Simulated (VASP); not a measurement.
# BeCd2Te3 (P3m1) in VASP: single point with PBE

Aim: the single point of BeCd2Te3 with PBE.

All numbers are computed with VASP 6.6.1; they aren't measurements. Logs are shortened: lines on timing, memory, paths and dates and some standing lists are left out, and cuts for length are marked.

### Step 1. The cell of the first run

The structure is trigonal, space group P3m1 (No. 156). The conventional cell has a = 4.455 Å, b = 4.455 Å, c = 11.033 Å, α = 90.00°, β = 90.00°, γ = 120.00°. Be (site symmetry 3m) has 4 Te at 2.43 to 2.66 Å within 3.2 Å. Within 3.7 Å of Cd (site symmetry 3m) lie 4 Te at 2.81 to 2.82 Å. Within 3.7 Å of Cd (site symmetry 3m) lie 4 Te at 2.82 to 2.83 Å. Within 3.2 Å of Te (site symmetry 3m) lie 1 Be at 2.43 Å and 3 Cd at 2.81 Å. Te (site symmetry 3m) has 3 Be at 2.66 Å and 1 Cd at 2.83 Å within 3.5 Å. Within 3.7 Å of Te (site symmetry 3m) lie 4 Cd at 2.82 Å.

### Step 2. Single point, PBE

Input file INCAR:

```
SYSTEM = BeCd2Te3
  PREC = Accurate
  ENCUT = 600
  EDIFF = 1E-6
  ISMEAR = 0
  SIGMA = 0.2
  LREAL = .FALSE.
  LASPH = .TRUE.
  NELM = 120
  ALGO = Normal
  ISIF = 2
  LWAVE = .FALSE.
  LCHARG = .TRUE.
  GGA = PE
  LELF = .TRUE.
  LVHAR = .TRUE.
  NBANDS = 31
  GGA_COMPAT = .FALSE.
```

Input file KPOINTS:

```
regular mesh
0
G
  4 4 2
  0 0 0
```

Input file POSCAR:

```
BeCd2Te3
1.0
    4.4553127451      0.0000000000      0.0000000000
   -2.2276563725      3.8584140190      0.0000000000
    0.0000000000      0.0000000000     11.0332474601
Be Cd Te
1 2 3
Direct
    0.0000000000      0.0000000000      0.0013996093
    0.3333333333      0.6666666667      0.3235324879
    0.6666666667      0.3333333333      0.6836526115
    0.0000000000      0.0000000000      0.2217100447
    0.6666666667      0.3333333333      0.9405556580
    0.3333333333      0.6666666667      0.5791495887
```

Potentials or basis: VASP PAW PBE potentials, release 64 (Be, Cd, Te).

On the command line:

```console
$ cat potpaw_PBE.64/Be/POTCAR potpaw_PBE.64/Cd/POTCAR potpaw_PBE.64/Te/POTCAR > POTCAR
$ mpirun -np 1 vasp_std > vasp.out
```

OUTCAR:

```text
SYSTEM = BeCd2Te3
   PREC = Accurate
   ENCUT = 600
   EDIFF = 1E-6
   ISMEAR = 0
   LREAL = .FALSE.
   LASPH = .TRUE.
   NELM = 120
   ISIF = 2
   GGA = PE

 ion  position               nearest neighbor table
   1  0.000  0.000  0.001-   4 2.43   5 2.66   5 2.66   5 2.66
   2  0.333  0.667  0.324-   4 2.81   4 2.81   4 2.81   6 2.82
   3  0.667  0.333  0.684-   6 2.82   6 2.82   6 2.82   5 2.83
   4  0.000  0.000  0.222-   1 2.43   2 2.81   2 2.81   2 2.81
   5  0.667  0.333  0.941-   1 2.66   1 2.66   1 2.66   3 2.83
   6  0.333  0.667  0.579-   3 2.82   3 2.82   3 2.82   2 2.82

  LATTYP: Found a hexagonal cell.
 ALAT       =     4.4553127451
 C/A-ratio  =     2.4764249092

  Lattice vectors:

 A1 = (   4.4553127451,   0.0000000000,   0.0000000000)
 A2 = (  -2.2276563725,   3.8584140190,   0.0000000000)
 A3 = (   0.0000000000,   0.0000000000,  11.0332474601)

Analysis of symmetry for initial positions (statically):
=====================================================================
 Subroutine PRICEL returns:
 Original cell was already a primitive cell.

 Routine SETGRP: Setting up the symmetry group for a
 hexagonal supercell.

 Subroutine GETGRP returns: Found  6 space group operations
 (whereof  6 operations were pure point group operations)
 out of a pool of 24 trial point group operations.

The static configuration has the point symmetry C_3v.

Analysis of symmetry for dynamics (positions and initial velocities):
=====================================================================
 Subroutine PRICEL returns:
 Original cell was already a primitive cell.

 Routine SETGRP: Setting up the symmetry group for a
 hexagonal supercell.

 Subroutine GETGRP returns: Found  6 space group operations
 (whereof  6 operations were pure point group operations)
 out of a pool of 24 trial point group operations.

The dynamic configuration has the point symmetry C_3v.

 Subroutine INISYM returns: Found  6 space group operations
 (whereof  6 operations are pure point group operations),
 and found     1 'primitive' translations

----------------------------------------------------------------------------------------

                                     Primitive cell

  volume of cell :     189.6664

  direct lattice vectors                    reciprocal lattice vectors
     4.455312745  0.000000000  0.000000000     0.224451134  0.129586923  0.000000000
    -2.227656372  3.858414019  0.000000000     0.000000000  0.259173846  0.000000000
     0.000000000  0.000000000 11.033247460     0.000000000  0.000000000  0.090635147

  length of vectors
     4.455312745  4.455312745 11.033247460     0.259173846  0.259173846  0.090635147

  position of ions in fractional coordinates (direct lattice)
     0.000000000  0.000000000  0.001399609
     0.333333333  0.666666667  0.323532488
     0.666666667  0.333333333  0.683652612
     0.000000000  0.000000000  0.221710045
     0.666666667  0.333333333  0.940555658
     0.333333333  0.666666667  0.579149589

  ion indices of the primitive-cell ions
   primitive index   ion index
                 1           1
                 2           2
                 3           3
                 4           4
                 5           5
                 6           6

----------------------------------------------------------------------------------------

 KPOINTS: regular mesh

Automatic generation of k-mesh.
 Grid dimensions read from file:
 generate k-points for:    4    4    2

 Generating k-lattice:

  Cartesian coordinates                     Fractional coordinates (reciprocal lattice)
     0.056112784  0.032396731  0.000000000     0.250000000  0.000000000  0.000000000
     0.000000000  0.064793461  0.000000000     0.000000000  0.250000000  0.000000000
     0.000000000  0.000000000  0.045317573     0.000000000  0.000000000  0.500000000

  Length of vectors
     0.064793461  0.064793461  0.045317573

  Shift w.r.t. Gamma in fractional coordinates (k-lattice)
     0.000000000  0.000000000  0.000000000

 Subroutine IBZKPT returns following result:
 ===========================================

 Found      8 irreducible k-points:

 Following reciprocal coordinates:
            Coordinates               Weight
  0.000000  0.000000  0.000000      1.000000
  0.250000 -0.000000  0.000000      6.000000
  0.500000 -0.000000  0.000000      3.000000
  0.250000  0.250000  0.000000      6.000000
  0.000000  0.000000  0.500000      1.000000
  0.250000 -0.000000  0.500000      6.000000
  0.500000 -0.000000  0.500000      3.000000
  0.250000  0.250000  0.500000      6.000000
   k-points           NKPTS =      8   k-points in BZ     NKDIM =      8   number of bands    NBANDS=     31
   number of dos      NEDOS =    301   number of ions     NIONS =      6
   total plane-waves  NPLWV = 116640
   dimension x,y,z NGX =    36 NGY =   36 NGZ =   90
   dimension x,y,z NGXF=    72 NGYF=   72 NGZF=  180
   ions per type =               1   2   3
   NGX,Y,Z   is equivalent  to a cutoff of  13.43, 13.43, 13.56 a.u.
   NGXF,Y,Z  is equivalent  to a cutoff of  26.87, 26.87, 27.12 a.u.
 SYSTEM =  BeCd2Te3
   PREC   = accura    normal or accurate (medium, high low for compatibility)
   ISTART =      0    job   : 0-new  1-cont  2-samecut
   ICHARG =      2    charge: 1-file 2-atom 10-const
   ISPIN  =      1    spin polarized calculation?
   LNONCOLLINEAR =      F non collinear calculations
   LSORBIT =      F    spin-orbit coupling
   LASPH  =      T    aspherical Exc in radial PAW
   ENCUT  =  600.0 eV  44.10 Ry    6.64 a.u.   8.90  8.90 22.04*2*pi/ulx,y,z
   NELM   =    120;   NELMIN=  2; NELMDL= -5     # of ELM steps
   EDIFF  = 0.1E-05   stopping-criterion for ELM
   LREAL  =      F    real-space projection
   EDIFFG = 0.1E-04   stopping-criterion for IOM
   NSW    =      0    number of steps for IOM
   IBRION =     -1    ionic relax: 0-MD 1-quasi-New 2-CG
   NFREE  =      0    steps in history (QN), initial steepest desc. (CG)
   ISIF   =      2    stress and relaxation
   ISYM   =      2    0-nonsym 1-usesym 2-fastsym
   POTIM  = 0.5000    time-step for ionic-motion
   TEBEG  =    0.0;   TEEND  =   0.0 temperature during run
   PSTRESS=    0.0 pullay stress
   NELECT =      44.0000    total number of electrons
   NUPDOWN=      -1.0000    fix difference up-down
   EMIN   =  10.00;   EMAX   =-10.00  energy-range for DOS
   EFERMI =   0.00;   METHOD = LEGACY
   ISMEAR =     0;   SIGMA  =   0.20  broadening in eV -4-tet -1-fermi 0-gaus
   EFERMI_NEDOS =   21; number of points for ismear=-14 and -15
   IALGO  =     38    algorithm
   IMIX   =      4    mixing-type and parameters
     AMIX     =   0.40;   BMIX     =  1.00
     AMIX_MAG =   1.60;   BMIX_MAG =  1.00
  volume/ion in A,a.u.               =      31.61       213.32
  Fermi-wavevector in a.u.,A,eV,Ry     =   1.005917  1.900908 13.767321  1.011870
  Thomas-Fermi vector in A             =   2.138627
   LORBIT       =      0    0 simple, 1 ext, 2 COOP (PROOUT), +10 PAW based schemes
   GGA     = PE    functional components
   LHFCALC =     F    Hartree Fock is set to
   AEXX    =    0.0000 exact exchange contribution
   IVDW    =     0    specifies the selected vdW correction
   LEPSILON=     F    determine dielectric tensor
   LRPA    =     F    only Hartree local field effects (RPA)
 non-spin polarized calculation
 Gauss-broadening in eV      SIGMA  =   0.20
  energy-cutoff  :      600.00
  volume of cell :      189.67
 maximum number of plane-waves:      6350
 NGX is ok and might be reduce to    36

 number of electron      43.9999996 magnetization

 Free energy of the ion-electron system (eV)
  ---------------------------------------------------
  ext. energy  EPLUGINS =         0.00000000
  ---------------------------------------------------
  free energy    TOTEN  =       -16.63848906 eV

  energy without entropy =      -16.63847546  energy(sigma->0) =      -16.63848226

 E-fermi :   3.3297     XC(G=0):  -8.5213

 val. band max:        2.8029586299   @ k =   0.0000   0.0000   0.0000
 cond. band min:       3.8307287278   @ k =   0.0000   0.0000   0.0000
 fundamental gap:      1.0277700979
 Fermi energy:         3.3297254429

 k-point     1 :       0.0000    0.0000    0.0000
  band No.  band energies     occupation
      1      -8.6457      2.00000
      2      -8.1569      2.00000
      3      -7.9774      2.00000
      4      -5.5858      2.00000
      5      -5.5858      2.00000
      6      -5.4815      2.00000
[... 23 lines left out ...]
     30       7.7517      0.00000
     31       8.3077      0.00000

 k-point     2 :       0.2500   -0.0000    0.0000
  band No.  band energies     occupation
      1      -8.3965      2.00000
      2      -8.0219      2.00000
      3      -7.8586      2.00000
      4      -5.5492      2.00000
      5      -5.5252      2.00000
      6      -5.4377      2.00000
[... 23 lines left out ...]
     30       8.1374      0.00000
     31       8.4982      0.00000

 k-point     3 :       0.5000   -0.0000    0.0000
  band No.  band energies     occupation
      1      -8.0800      2.00000
      2      -7.9093      2.00000
      3      -7.7579      2.00000
      4      -5.5241      2.00000
      5      -5.5123      2.00000
      6      -5.4345      2.00000
[... 23 lines left out ...]
     30       8.5869      0.00000
     31       8.8430      0.00000

 k-point     4 :       0.2500    0.2500    0.0000
  band No.  band energies     occupation
      1      -8.0936      2.00000
      2      -7.8949      2.00000
      3      -7.7632      2.00000
      4      -5.5348      2.00000
      5      -5.4965      2.00000
      6      -5.4406      2.00000
[... 23 lines left out ...]
     30       8.3142      0.00000
     31       8.8925      0.00000

 k-point     5 :       0.0000    0.0000    0.5000
  band No.  band energies     occupation
      1      -8.6121      2.00000
      2      -8.2609      2.00000
      3      -7.9085      2.00000
      4      -5.5859      2.00000
      5      -5.5859      2.00000
      6      -5.5328      2.00000
[... 23 lines left out ...]
     30       7.9264      0.00000
     31       7.9264      0.00000

 k-point     6 :       0.2500   -0.0000    0.5000
  band No.  band energies     occupation
      1      -8.3731      2.00000
      2      -8.0860      2.00000
      3      -7.8194      2.00000
      4      -5.5491      2.00000
      5      -5.5282      2.00000
      6      -5.4544      2.00000
[... 23 lines left out ...]
     30       8.1716      0.00000
     31       8.6904      0.00000

 k-point     7 :       0.5000   -0.0000    0.5000
  band No.  band energies     occupation
      1      -8.0856      2.00000
      2      -7.8934      2.00000
      3      -7.7683      2.00000
      4      -5.5236      2.00000
      5      -5.5090      2.00000
      6      -5.4388      2.00000
[... 23 lines left out ...]
     30       8.9636      0.00000
     31       9.8250      0.00000

 k-point     8 :       0.2500    0.2500    0.5000
  band No.  band energies     occupation
      1      -8.0875      2.00000
      2      -7.9082      2.00000
      3      -7.7563      2.00000
      4      -5.5337      2.00000
      5      -5.4970      2.00000
      6      -5.4389      2.00000
[... 23 lines left out ...]
     30       7.9867      0.00000
     31       8.6460      0.00000

------------------------ aborting loop because EDIFF is reached ----------------------------------------

  FORCE on cell =-STRESS in cart. coord.  units (eV):
  Direction    XX          YY          ZZ          XY          YZ          ZX
  --------------------------------------------------------------------------------------
  -------------------------------------------------------------------------------------
  Total        0.1477774      0.1477774      0.1263372      0.0000000      0.0000000      0.0000000
  in kB        1.2483262      1.2483262      1.0672141      0.0000000      0.0000000      0.0000000
  external PRESSURE =       1.1879555 kB  Pullay stress =       0.0000000 kB

 VOLUME and BASIS-vectors are now :
 -----------------------------------------------------------------------------
  energy-cutoff  :      600.00
  volume of cell :      189.67
      direct lattice vectors                 reciprocal lattice vectors
     4.455312745  0.000000000  0.000000000     0.224451134  0.129586923  0.000000000
    -2.227656372  3.858414019  0.000000000     0.000000000  0.259173846  0.000000000
     0.000000000  0.000000000 11.033247460     0.000000000  0.000000000  0.090635147

 POSITION                                       TOTAL-FORCE (eV/Angst)
 -----------------------------------------------------------------------------------
      0.00000      0.00000      0.01544        -0.000000     -0.000000      0.032080
     -0.00000      2.57228      3.56961        -0.000000      0.000000      0.022384
      2.22766      1.28614      7.54291         0.000000      0.000000     -0.039574
      0.00000      0.00000      2.44618         0.000000      0.000000     -0.047706
      2.22766      1.28614     10.37738         0.000000     -0.000000      0.005143
     -0.00000      2.57228      6.38990         0.000000     -0.000000      0.027674
 -----------------------------------------------------------------------------------
    total drift:                               -0.000000      0.000000      0.000130

  FREE ENERGIE OF THE ION-ELECTRON SYSTEM (eV)
  ---------------------------------------------------
  free  energy   TOTEN  =       -16.6384890598 eV

  energy  without entropy=      -16.6384754598  energy(sigma->0) =      -16.63848226
```

It took 70 s on 1 thread of Intel Xeon 8481C, shared host; peak memory 0.35 GiB.

What came out:

| Item | Value |
| --- | --- |
| Free energy | -16.6385 eV |
| Pressure | 0.1 GPa |
| Largest force | 0.048 eV/Å |
| Band gap on the k mesh | 1.03 eV |

Forces in eV/Å, atoms in the order of the input:
```
Be   0.000  0.000  0.032
Cd   0.000  0.000  0.022
Cd   0.000  0.000 -0.040
Te   0.000  0.000 -0.048
Te   0.000  0.000  0.005
Te   0.000  0.000  0.028
```

Levels at points of the mesh, in eV from the valence-band top:
| k point | band 20 | band 21 | band 22 | band 23 | band 24 | band 25 |
| --- | --- | --- | --- | --- | --- | --- |
| (0.00, 0.00, 0.00) | -0.40 | 0.00 | 0.00 | 1.03 | 1.74 | 2.47 |
| (0.50, 0.00, 0.00) | -1.89 | -1.21 | -1.01 | 1.99 | 2.37 | 2.76 |
| (0.00, 0.00, 0.50) | -0.34 | -0.14 | -0.14 | 1.59 | 2.18 | 2.30 |
| (0.50, 0.00, 0.50) | -1.47 | -1.07 | -0.77 | 1.69 | 2.18 | 3.11 |

Caveat: spin-orbit coupling is left out, which moves the levels of the heavy elements.
